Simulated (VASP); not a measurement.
Write the native input for VASP 6.6.1 that does the following.

```yaml
Task: single point
Functional: PBE
Potentials_or_basis: VASP PAW PBE potentials, release 64 (Fr_sv, F)
Cutoff: 600 eV
k_mesh: 10 × 10 × 10
Occupations: gaussian, width 0.05 eV
Spin: no spin polarisation
Dipole_correction: no
Further_INCAR_settings: ALGO = Normal; EDIFF = 1e-06; NBANDS = 15
```

The structure of FrF lies in POSCAR:

```
FrF
1.0
    3.8152046831      0.0000000000      0.0381520468
    0.0000000000      3.8152046831      0.0000000000
    0.0381520468      0.0000000000      3.8152046831
Fr F
1 1
Direct
    0.0000000000      0.0000000000      0.0000000000
    0.5000000000      0.5000000000      0.5000000000
```

One way to write it, as run:

INCAR

```
SYSTEM = FrF
ALGO = Normal
EDIFF = 1E-6
ENCUT = 600
GGA = PE
GGA_COMPAT = .False.
ISIF = 2
ISMEAR = 0
LASPH = .True.
LCHARG = .True.
LELF = .True.
LREAL = .False.
LVHAR = .True.
LWAVE = .False.
NBANDS = 15
NELM = 120
PREC = Accurate
SIGMA = 0.05
```

KPOINTS

```
k-points
0
Gamma
  10 10 10
  0 0 0
```

Potentials or basis: VASP PAW PBE potentials, release 64 (Fr_sv, F).

Run with:

```bash
$ cat potpaw_PBE.64/Fr_sv/POTCAR potpaw_PBE.64/F/POTCAR > POTCAR
$ mpirun -np 1 vasp_std > vasp.out
```

Results of the run:

| Property | Result |
| --- | --- |
| Pressure | -0.1 GPa |
| Band gap on the k mesh | 4.86 eV |

Caveat: spin-orbit coupling is left out, which moves the levels of the heavy elements.

Wall time 69 s on 1 thread of Intel(R) Xeon(R) 6975P-C (Granite Rapids), on a shared host, peak memory 0.37 GiB.
